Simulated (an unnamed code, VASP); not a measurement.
**SiNi: VASP beside the unnamed code**

File INCAR:

```
ALGO = Normal ; EDIFF = 1E-6
ENCUT = 690 ; GGA = PE
GGA_COMPAT = False ; ISIF = 2
ISMEAR = 0 ; LASPH = True
LCHARG = False ; LREAL = False
LWAVE = False ; NBANDS = 30
NELM = 120 ; PREC = Accurate
SIGMA = 0.15
```

The input KPOINTS:

```
k-points
0
Gamma
  16 14 10
```

POSCAR

```
SiNi
1.0
    3.0552835660      0.0000000000      0.0000000000
    0.0000000000      3.2583147222      0.0000000000
    0.0000000000      0.0000000000      4.7093899546
Si Ni
2 2
Direct
    0.5000000000      0.5000000000      0.8431827244
    0.0000000000      0.0000000000      0.1568172756
    0.4018094414      0.5000000000      0.3741572359
    0.0000000000      0.0000000000      0.6576940233
```

Input for the unnamed code:

```yaml
crystal:
  lattice:
    - [3.055283566, 0.0, 0.0]
    - [0.0, 3.2583147222, 0.0]
    - [0.0, 0.0, 4.7093899546]
  atoms:
    - { symbol: Si, position: [0.5, 0.5, 0.8431827244] }
    - { symbol: Si, position: [0.0, 0.0, 0.1568172756] }
    - { symbol: Ni, position: [0.4018094414, 0.5, 0.3741572359] }
    - { symbol: Ni, position: [0.0, 0.0, 0.6576940233] }
basis:
  ecutwfc: 420
kpoints:
  mp_grid: { grid: [16, 14, 10] }
hamiltonian:
  xc: pbe
scf:
  occupations: { method: gaussian, width: 0.15 }
output:
  forces: true
  stress: true
  eigenvalues: true
```

Alike in both runs: task single point; functional PBE; k mesh 16 × 14 × 10; occupations gaussian, width 0.15 eV; no spin polarisation.

```csv
,VASP,unnamed code
version,VASP 6.6.1,unnamed code
potentials or method,"VASP PAW PBE potentials, release 64 (Si, Ni_sv_GW)","scalar-relativistic, plane waves, PAW"
plane-wave cutoff (eV),690,420
valence electrons in the cell,44,44
```

|  | VASP | unnamed code | unnamed code less VASP |
| --- | --- | --- | --- |
| gap on the k mesh at the Fermi level (eV) | none | none | - |
| pressure (GPa) | 2.7 | 3.4 | +0.70 |
| traceless stress, the component that is largest in VASP (GPa) | 2.76 | 2.77 | +0.006 |
| rms of the force components (eV/Å) | 0.868 | 0.865 | -0.0031 |

Atom by atom the forces differ by 0.005 eV/Å (rms over components). A gap of «none» marks a metal or a gap that the smearing closes.

Time and hardware:

- unnamed code: 27 s of wall time on 2 threads of an Arm Neoverse V2, started by `dft run input.yaml --threads 2 --pin off --max-ram 5120MiB --backend cpu --events-out ev --progress --plain --runs-dir out`.

Each time is that of a single run on a host shared with other jobs, which can slow it. A run may also have computed things that aren't shown. The unnamed code was a development build. These times show the scale of the cost.
